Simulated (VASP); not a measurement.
Set up this calculation in VASP 6.6.1, as the native input.

* Task: single point
* Functional: LDA
* Potentials or basis: VASP PAW LDA potentials, release 64 (Mo_sv, Rh_pv)
* Cutoff: 500 eV
* k mesh: 9 × 9 × 5
* Occupations: methfessel-paxton, width 0.1 eV
* Spin: no spin polarisation
* Dipole correction: no
* Further INCAR settings: ALGO = Normal; EDIFF = 1e-06; NBANDS = 22

The structure of MoRh lies in POSCAR:

```
MoRh
1.0
    2.7232089688      0.0000000000      0.0000000000
   -1.3616044844      2.3583681468      0.0000000000
    0.0000000000      0.0000000000      4.3602554371
Mo Rh
1 1
Direct
    0.0000000000      0.0000000000      0.5000000000
    0.3333333333      0.6666666667      0.0000000000
```

These files were run (other wordings do the same):

INCAR

```
SYSTEM = MoRh
PREC = Accurate ; ENCUT = 500
EDIFF = 1E-6 ; ISMEAR = 1
SIGMA = 0.1 ; LREAL = .False.
LASPH = .True. ; NELM = 120
ALGO = Normal ; ISIF = 2
LWAVE = .False. ; LCHARG = .False.
GGA = CA ; NBANDS = 22
GGA_COMPAT = .False.
```

KPOINTS

```
regular mesh
0
Gamma
  9 9 5
  0 0 0
```

Potentials or basis: VASP PAW LDA potentials, release 64 (Mo_sv, Rh_pv).

Run with:

```console
$ cat potpaw_LDA.64/Mo_sv/POTCAR potpaw_LDA.64/Rh_pv/POTCAR > POTCAR
$ mpirun -np 1 vasp_std > vasp.out
```

Results of the run:

```json
{
  "Pressure": "1.1 GPa",
  "Band gap on the k mesh": "zero (an odd number of electrons rules out a gap without spin polarisation)"
}
```

It took 18 s on 1 thread of Intel Xeon 8481C (shared host), peak memory 0.14 GiB.
